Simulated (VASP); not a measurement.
Input of a VASP 6.6.1 run:

The input INCAR:

```
SYSTEM = PaSi3
  PREC = Accurate
  ENCUT = 520
  EDIFF = 1E-6
  ISMEAR = 0
  SIGMA = 0.05
  LREAL = .False.
  LASPH = .True.
  NELM = 150
  ALGO = Normal
  ISIF = 2
  LWAVE = .False.
  LCHARG = .False.
  ISPIN = 2
  MAGMOM = 2 0 0 0
  LORBIT = 11
  LMAXMIX = 6
  GGA = PS
  NBANDS = 24
```

Contents of KPOINTS:

```
Automatic mesh
0
Gamma
  4 4 4
  0 0 0
```

POSCAR

```
PaSi3
1.0
    4.4742587096      0.0000000000      0.0000000000
    0.0000000000      4.4742587096      0.0000000000
    0.0000000000      0.0000000000      4.4742587096
Pa Si
1 3
Direct
    0.0000000000      0.0000000000      0.0000000000
    0.0000000000      0.5000000000      0.5000000000
    0.5000000000      0.5000000000      0.0000000000
    0.5000000000      0.0000000000      0.5000000000
```

Potentials or basis: VASP PAW PBE potentials, release 64 (Pa, Si).

Launch:

```sh
$ cat potpaw_PBE.64/Pa/POTCAR potpaw_PBE.64/Si/POTCAR > POTCAR
$ mpirun -np 1 vasp_std > vasp.out
```

**Question.** What does it give for the pressure?

**Answer.** -20.2 GPa.

**Question.** What does it give for the net moment?

**Answer.** -0.01 μB per cell.

Caveat: the cell stands under tension; the PAW data sets were made with another functional, which shifts forces and pressure a little.

The PBEsol single point behind this (4 atoms in its input) needed 1.7 min of wall time on one MPI rank of AMD EPYC 7R43 (Zen 3). The host was shared, so the time is rough.
